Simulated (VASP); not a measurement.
A run of VASP 6.6.1 is set up as follows.

Contents of INCAR:

```
SYSTEM = Ti2Co
PREC     = Accurate       ! precision mode
ENCUT    = 520            ! plane-wave cutoff, eV
EDIFF    = 1E-6           ! SCF threshold, eV
ISMEAR   = 0              ! smearing method
SIGMA    = 0.1            ! smearing width, eV
LREAL    = .False.        ! projectors in reciprocal space
LASPH    = .True.         ! aspherical terms in the spheres
NELM     = 150            ! most SCF steps
ALGO     = Normal         ! electronic algorithm
ISIF     = 2              ! what is computed and relaxed
LWAVE    = .False.        ! write WAVECAR
LCHARG   = .False.        ! write CHGCAR
ISPIN    = 2              ! spin polarisation
MAGMOM   = 0 0 0 0 3 3    ! initial moments
LORBIT   = 11             ! projections on sites
LMAXMIX  = 4              ! l up to which the mixer works
GGA      = PS             ! functional
NBANDS   = 46             ! bands
```

KPOINTS

```
regular mesh
0
Gamma
  10 10 10
  0 0 0
```

File POSCAR:

```
Ti2Co
1.0
    0.0000000000      3.4736225885      3.4736225885
    3.4736225885      0.0000000000      3.4736225885
    3.4736225885      3.4736225885      0.0000000000
Ti Co
4 2
Direct
    0.1250000000      0.1250000000      0.1250000000
    0.6250000000      0.1250000000      0.1250000000
    0.1250000000      0.1250000000      0.6250000000
    0.1250000000      0.6250000000      0.1250000000
    0.5000000000      0.5000000000      0.5000000000
    0.7500000000      0.7500000000      0.7500000000
```

Potentials or basis: VASP PAW PBE potentials, release 64 (Ti_sv, Co).

The run is started by

```bash
$ cat potpaw_PBE.64/Ti_sv/POTCAR potpaw_PBE.64/Co/POTCAR > POTCAR
$ mpirun -np 1 vasp_std > vasp.out
```

Predict the pressure.

1.5 GPa.

Predict the net moment.

1.75 μB per cell.

Estimate the site moments.

Ti +0.02; Co +0.91 μB.

Caveat: the PAW data sets were made with another functional, which shifts forces and pressure a little.

The PBEsol single point behind this (6 atoms in its input) took 4.7 min of wall time on one MPI rank of Intel Xeon 6975P-C (Granite Rapids). The host was shared, so the time is rough.
